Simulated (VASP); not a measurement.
A run of VASP 6.6.1 is set up as follows.

INCAR

```
SYSTEM = Ir
PREC = Accurate ; ENCUT = 520
EDIFF = 1E-6 ; ISMEAR = 0
SIGMA = 0.15 ; LREAL = .FALSE.
LASPH = .TRUE. ; NELM = 80
ALGO = Fast ; ISIF = 2
LWAVE = .FALSE. ; LCHARG = .FALSE.
GGA = PS ; NBANDS = 10
```

KPOINTS

```
regular mesh
0
G
  22 22 22
  0 0 0
```

POSCAR

```
Ir
1.0
    0.0000000000      1.9197000000      1.8621090000
    1.9197000000      0.0000000000      1.8621090000
    1.9197000000      1.9197000000      0.0000000000
Ir
1
Direct
    0.0000000000      0.0000000000      0.0000000000
```

Potentials or basis: VASP PAW PBE potentials, release 64 (Ir).

Launch:

```console
$ cat potpaw_PBE.64/Ir/POTCAR > POTCAR
$ mpirun -np 1 vasp_std > vasp.out
```

Question: Estimate the band gap on the k mesh.

Answer: Zero (an odd number of electrons rules out a gap without spin polarisation).

Question: What does it give for the pressure?

Answer: 10.7 GPa.

Stress tensor (GPa, compression positive):
```
 6.69  0.00  0.00
 0.00  6.69  0.00
 0.00  0.00 18.85
```

Caveat: the cell differs from its parent crystal (strain +0.000 along x and y, -0.030 along z); the stress differs along the axes, from 7 to 19 GPa; the PAW data sets were made with another functional, which shifts forces and pressure a little; spin-orbit coupling is left out, which moves the levels of the heavy elements.

The PBEsol single point behind this took 52 s on one MPI rank of Intel Xeon 6975P-C (Granite Rapids). The host was shared, so the time is rough.
